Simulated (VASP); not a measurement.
# AlRu (Pm-3m) in VASP: single point with PBE+D3(BJ)

Aim: the single point of AlRu with PBE+D3(BJ).

All numbers are computed with VASP 6.6.1; they aren't measurements. Logs are shortened: lines on timing, memory, paths and dates and some standing lists are left out, and cuts for length are marked.

### Step 1. The cell of the first run

It takes space group Pm-3m (No. 221, cubic). The conventional cell has a = 2.973 Å, b = 2.973 Å, c = 2.973 Å, α = 90.00°, β = 90.00°, γ = 90.00°. Within 3.4 Å of Ru (site symmetry m-3m) lie 8 Al at 2.57 Å and 6 Ru at 2.97 Å. Within 3.4 Å of Al (site symmetry m-3m) lie 8 Ru at 2.57 Å and 6 Al at 2.97 Å.

### Step 2. Single point, PBE+D3(BJ)

Contents of POSCAR:

```
AlRu
1.0
    2.9732536396      0.0000000000      0.0000000000
    0.0000000000      2.9732536396      0.0000000000
    0.0000000000      0.0000000000      2.9732536396
Ru Al
1 1
Direct
    0.0000000000      0.0000000000      0.0000000000
    0.5000000000      0.5000000000      0.5000000000
```

Contents of INCAR.step1:

```
SYSTEM = AlRu
PREC = Accurate
ENCUT = 400
EDIFF = 1E-6
ISMEAR = 0
SIGMA = 0.1
LREAL = .False.
LASPH = .True.
NELM = 120
ALGO = Normal
ISIF = 2
LWAVE = .False.
LCHARG = .True.
LMAXMIX = 4
GGA = PE
IVDW = 12
NBANDS = 16
GGA_COMPAT = .False.
NEDOS = 2001
LORBIT = 11
```

Contents of KPOINTS.step1:

```
Automatic mesh
0
Gamma
  14 14 14
  0 0 0
```

Contents of INCAR.step2:

```
SYSTEM = AlRu
PREC = Accurate
ENCUT = 400
EDIFF = 1E-6
ISMEAR = -5
SIGMA = 0.1
LREAL = .False.
LASPH = .True.
NELM = 120
ALGO = Normal
ISIF = 2
LWAVE = .False.
LCHARG = .False.
LMAXMIX = 4
GGA = PE
IVDW = 12
LORBIT = 11
NBANDS = 16
NEDOS = 2001
ICHARG = 11
GGA_COMPAT = .False.
```

Contents of KPOINTS.step2:

```
Automatic mesh
0
Gamma
  21 21 21
  0 0 0
```

Potentials or basis: VASP PAW PBE potentials, release 64 (Ru_pv, Al).

The run is started by

```console
cat potpaw_PBE.64/Ru_pv/POTCAR potpaw_PBE.64/Al/POTCAR > POTCAR
cp INCAR.step1 INCAR
cp KPOINTS.step1 KPOINTS
mpirun -np 1 vasp_std > vasp.out
cp INCAR.step2 INCAR
cp KPOINTS.step2 KPOINTS
mpirun -np 1 vasp_std > vasp.out
```

OUTCAR:

```text
SYSTEM = AlRu
   PREC = Accurate
   ENCUT = 400
   EDIFF = 1E-6
   ISMEAR = -5
   LREAL = .False.
   LASPH = .True.
   NELM = 120
   ISIF = 2
   GGA = PE
   IVDW = 12
   LORBIT = 11
   ICHARG = 11
 IVDW          = 12

 ion  position               nearest neighbor table
   1  0.000  0.000  0.000-   2 2.57   2 2.57   2 2.57   2 2.57   2 2.57   2 2.57   2 2.57   2 2.57

   2  0.500  0.500  0.500-   1 2.57   1 2.57   1 2.57   1 2.57   1 2.57   1 2.57   1 2.57   1 2.57

  LATTYP: Found a simple cubic cell.
 ALAT       =     2.9732536396

  Lattice vectors:

 A1 = (   2.9732536396,   0.0000000000,   0.0000000000)
 A2 = (   0.0000000000,   2.9732536396,   0.0000000000)
 A3 = (   0.0000000000,   0.0000000000,   2.9732536396)

Analysis of symmetry for initial positions (statically):
=====================================================================
 Subroutine PRICEL returns:
 Original cell was already a primitive cell.

 Routine SETGRP: Setting up the symmetry group for a
 simple cubic supercell.

 Subroutine GETGRP returns: Found 48 space group operations
 (whereof 48 operations were pure point group operations)
 out of a pool of 48 trial point group operations.

The static configuration has the point symmetry O_h .

Analysis of symmetry for dynamics (positions and initial velocities):
=====================================================================
 Subroutine PRICEL returns:
 Original cell was already a primitive cell.

 Routine SETGRP: Setting up the symmetry group for a
 simple cubic supercell.

 Subroutine GETGRP returns: Found 48 space group operations
 (whereof 48 operations were pure point group operations)
 out of a pool of 48 trial point group operations.

The dynamic configuration has the point symmetry O_h .

 Subroutine INISYM returns: Found 48 space group operations
 (whereof 48 operations are pure point group operations),
 and found     1 'primitive' translations

----------------------------------------------------------------------------------------

                                     Primitive cell

  volume of cell :      26.2843

  direct lattice vectors                    reciprocal lattice vectors
     2.973253640  0.000000000  0.000000000     0.336331885  0.000000000  0.000000000
     0.000000000  2.973253640  0.000000000     0.000000000  0.336331885  0.000000000
     0.000000000  0.000000000  2.973253640     0.000000000  0.000000000  0.336331885

  length of vectors
     2.973253640  2.973253640  2.973253640     0.336331885  0.336331885  0.336331885

  position of ions in fractional coordinates (direct lattice)
     0.000000000  0.000000000  0.000000000
     0.500000000  0.500000000  0.500000000

  ion indices of the primitive-cell ions
   primitive index   ion index
                 1           1
                 2           2

----------------------------------------------------------------------------------------

 KPOINTS: Automatic mesh

Automatic generation of k-mesh.
 Grid dimensions read from file:
 generate k-points for:   21   21   21

 Generating k-lattice:

  Cartesian coordinates                     Fractional coordinates (reciprocal lattice)
     0.016015804  0.000000000  0.000000000     0.047619048  0.000000000  0.000000000
     0.000000000  0.016015804  0.000000000     0.000000000  0.047619048  0.000000000
     0.000000000  0.000000000  0.016015804     0.000000000  0.000000000  0.047619048

  Length of vectors
     0.016015804  0.016015804  0.016015804

  Shift w.r.t. Gamma in fractional coordinates (k-lattice)
     0.000000000  0.000000000  0.000000000

 TETIRR: Found   4601 inequivalent tetrahedra from    55566

 Subroutine IBZKPT returns following result:
 ===========================================

 Found    286 irreducible k-points:

 Following reciprocal coordinates:
            Coordinates               Weight
  0.000000  0.000000  0.000000      1.000000
  0.047619  0.000000  0.000000      6.000000
  0.095238  0.000000  0.000000      6.000000
  0.142857  0.000000  0.000000      6.000000
  0.190476  0.000000  0.000000      6.000000
  0.238095  0.000000  0.000000      6.000000
[... 16 lines left out ...]
  0.142857  0.095238  0.000000     24.000000
  0.190476  0.095238  0.000000     24.000000
 [... further k-points ...]
   k-points           NKPTS =    286   k-points in BZ     NKDIM =    286   number of bands    NBANDS=     16
   number of dos      NEDOS =   2001   number of ions     NIONS =      2
   total plane-waves  NPLWV =   8000
   dimension x,y,z NGX =    20 NGY =   20 NGZ =   20
   dimension x,y,z NGXF=    40 NGYF=   40 NGZF=   40
   ions per type =               1   1
   NGX,Y,Z   is equivalent  to a cutoff of  11.18, 11.18, 11.18 a.u.
   NGXF,Y,Z  is equivalent  to a cutoff of  22.37, 22.37, 22.37 a.u.
 SYSTEM =  AlRu
   PREC   = accura    normal or accurate (medium, high low for compatibility)
   ISTART =      0    job   : 0-new  1-cont  2-samecut
   ICHARG =     11    charge: 1-file 2-atom 10-const
   ISPIN  =      1    spin polarized calculation?
   LNONCOLLINEAR =      F non collinear calculations
   LSORBIT =      F    spin-orbit coupling
   LASPH  =      T    aspherical Exc in radial PAW
   ENCUT  =  400.0 eV  29.40 Ry    5.42 a.u.   4.85  4.85  4.85*2*pi/ulx,y,z
   NELM   =    120;   NELMIN=  2; NELMDL=  0     # of ELM steps
   EDIFF  = 0.1E-05   stopping-criterion for ELM
   LREAL  =      F    real-space projection
   EDIFFG = 0.1E-04   stopping-criterion for IOM
   NSW    =      0    number of steps for IOM
   IBRION =     -1    ionic relax: 0-MD 1-quasi-New 2-CG
   NFREE  =      0    steps in history (QN), initial steepest desc. (CG)
   ISIF   =      2    stress and relaxation
   ISYM   =      2    0-nonsym 1-usesym 2-fastsym
   POTIM  = 0.5000    time-step for ionic-motion
   TEBEG  =    0.0;   TEEND  =   0.0 temperature during run
   PSTRESS=    0.0 pullay stress
   NELECT =      17.0000    total number of electrons
   NUPDOWN=      -1.0000    fix difference up-down
   EMIN   =  10.00;   EMAX   =-10.00  energy-range for DOS
   EFERMI =   0.00;   METHOD = LEGACY
   ISMEAR =    -5;   SIGMA  =   0.10  broadening in eV -4-tet -1-fermi 0-gaus
   EFERMI_NEDOS =   21; number of points for ismear=-14 and -15
   IALGO  =     38    algorithm
   IMIX   =      4    mixing-type and parameters
     AMIX     =   0.40;   BMIX     =  1.00
     AMIX_MAG =   1.60;   BMIX_MAG =  1.00
  volume/ion in A,a.u.               =      13.14        88.69
  Fermi-wavevector in a.u.,A,eV,Ry     =   1.415769  2.675416 27.271557  2.004403
  Thomas-Fermi vector in A             =   2.537173
   LORBIT       =     11    0 simple, 1 ext, 2 COOP (PROOUT), +10 PAW based schemes
   GGA     = PE    functional components
   LHFCALC =     F    Hartree Fock is set to
   AEXX    =    0.0000 exact exchange contribution
   IVDW    =    12    specifies the selected vdW correction
   LEPSILON=     F    determine dielectric tensor
   LRPA    =     F    only Hartree local field effects (RPA)
 non-spin polarized calculation
 Fermi weights with tetrahedron method with Bloechl corrections
  energy-cutoff  :      400.00
  volume of cell :       26.28
 maximum number of plane-waves:       488
 NGX is ok and might be reduce to    20

 number of electron      16.9999985 magnetization

 Free energy of the ion-electron system (eV)
  ---------------------------------------------------
  ext. energy  EPLUGINS =         0.00000000
  ---------------------------------------------------
  free energy    TOTEN  =       -14.24033801 eV

  energy without entropy =      -14.24033801  energy(sigma->0) =      -14.24033801

 E-fermi :  10.9714     XC(G=0): -12.6610

 val. band max:       11.0314170864   @ k =   0.4286   0.4286   0.1429
 cond. band min:      10.9587441316   @ k =   0.3810   0.3333   0.2381
 fundamental gap:     -0.0726729549
 Fermi energy:        10.9714018720

 k-point     1 :       0.0000    0.0000    0.0000
  band No.  band energies     occupation
      1     -30.7886      2.00000
      2     -30.7886      2.00000
      3     -30.7886      2.00000
      4       1.1962      2.00000
      5       7.3151      2.00000
      6       7.3151      2.00000
[... 8 lines left out ...]
     15      23.1164      0.00000
     16      26.4425      0.00000

 k-point     2 :       0.0476    0.0000    0.0000
  band No.  band energies     occupation
      1     -30.7936      2.00000
      2     -30.7882      2.00000
      3     -30.7882      2.00000
      4       1.2407      2.00000
      5       7.3310      2.00000
      6       7.3318      2.00000
[... 8 lines left out ...]
     15      23.1164      0.00000
     16      26.5775      0.00000

 k-point     3 :       0.0952    0.0000    0.0000
  band No.  band energies     occupation
      1     -30.8085      2.00000
      2     -30.7870      2.00000
      3     -30.7870      2.00000
      4       1.3731      2.00000
      5       7.3764      2.00000
      6       7.3776      2.00000
[... 8 lines left out ...]
     15      23.1167      0.00000
     16      26.9963      0.00000

 k-point     4 :       0.1429    0.0000    0.0000
  band No.  band energies     occupation
      1     -30.8315      2.00000
      2     -30.7853      2.00000
      3     -30.7853      2.00000
      4       1.5906      2.00000
      5       7.4320      2.00000
      6       7.4522      2.00000
[... 8 lines left out ...]
     15      23.1808      0.00000
     16      27.7164      0.00000
[... 324 lines left out ...]
 k-point    22 :       0.0952    0.0952    0.0000
  band No.  band energies     occupation
      1     -30.8077      2.00000
      2     -30.8057      2.00000
      3     -30.7854      2.00000
      4       1.5474      2.00000
      5       7.4339      2.00000
      6       7.4489      2.00000
[... 8 lines left out ...]
     15      23.1166      0.00000
     16      27.4613      0.00000

 k-point    23 :       0.1429    0.0952    0.0000
  band No.  band energies     occupation
      1     -30.8298      2.00000
      2     -30.8047      2.00000
      3     -30.7835      2.00000
      4       1.7617      2.00000
      5       7.4929      2.00000
      6       7.5255      2.00000
[... 8 lines left out ...]
     15      23.4647      0.00000
     16      28.0568      0.00000

 k-point    24 :       0.1905    0.0952    0.0000
  band No.  band energies     occupation
      1     -30.8586      2.00000
      2     -30.8021      2.00000
      3     -30.7809      2.00000
      4       2.0552      2.00000
      5       7.5372      2.00000
      6       7.6213      2.00000
[... 8 lines left out ...]
     15      23.9807      0.00000
     16      28.0432      0.00000

 [... further k-points ...]

------------------------ aborting loop because EDIFF is reached ----------------------------------------

 Edisp (eV)   -1.04992

 E8    (eV) :    -0.4755

  FORCE on cell =-STRESS in cart. coord.  units (eV):
  Direction    XX          YY          ZZ          XY          YZ          ZX
  --------------------------------------------------------------------------------------
  -------------------------------------------------------------------------------------
  Total      -0.14604    -0.14604    -0.14604     0.00000     0.00000     0.00000
  in kB      -8.90212    -8.90212    -8.90212     0.00000     0.00000     0.00000
  external pressure =       -8.90 kB  Pullay stress =        0.00 kB

 VOLUME and BASIS-vectors are now :
 -----------------------------------------------------------------------------
  energy-cutoff  :      400.00
  volume of cell :       26.28
      direct lattice vectors                 reciprocal lattice vectors
     2.973253640  0.000000000  0.000000000     0.336331885  0.000000000  0.000000000
     0.000000000  2.973253640  0.000000000     0.000000000  0.336331885  0.000000000
     0.000000000  0.000000000  2.973253640     0.000000000  0.000000000  0.336331885

 POSITION                                       TOTAL-FORCE (eV/Angst)
 -----------------------------------------------------------------------------------
      0.00000      0.00000      0.00000         0.000000      0.000000      0.000000
      1.48663      1.48663      1.48663         0.000000      0.000000      0.000000
 -----------------------------------------------------------------------------------
    total drift:                                0.000000      0.000000     -0.000000

  FREE ENERGIE OF THE ION-ELECTRON SYSTEM (eV)
  ---------------------------------------------------
  free  energy   TOTEN  =       -15.2902563165 eV

  energy  without entropy=      -15.2902563165  energy(sigma->0) =      -15.29025632

 total charge

# of ion       s       p       d       tot
------------------------------------------
    1        0.343   6.254   6.223  12.820
    2        0.394   0.428   0.000   0.822
--------------------------------------------------
tot          0.737   6.682   6.223  13.642
```

Wall time 86 s (1 thread of Intel Xeon 8481C, shared host); peak memory 0.2 GiB.

Results:

```yaml
Valence_electrons_inside_the_program's_atomic_spheres: Ru 12.82; Al 0.82
Dispersion_energy_per_atom: -0.525 eV
```

Levels at points of the mesh, in eV from the Fermi level:
```csv
k point,band 6,band 7,band 8,band 9,band 10,band 11,band 12,band 13
"(0.00, 0.00, 0.00)",-3.66,0.19,0.19,0.19,6.18,6.18,6.18,11.10
```
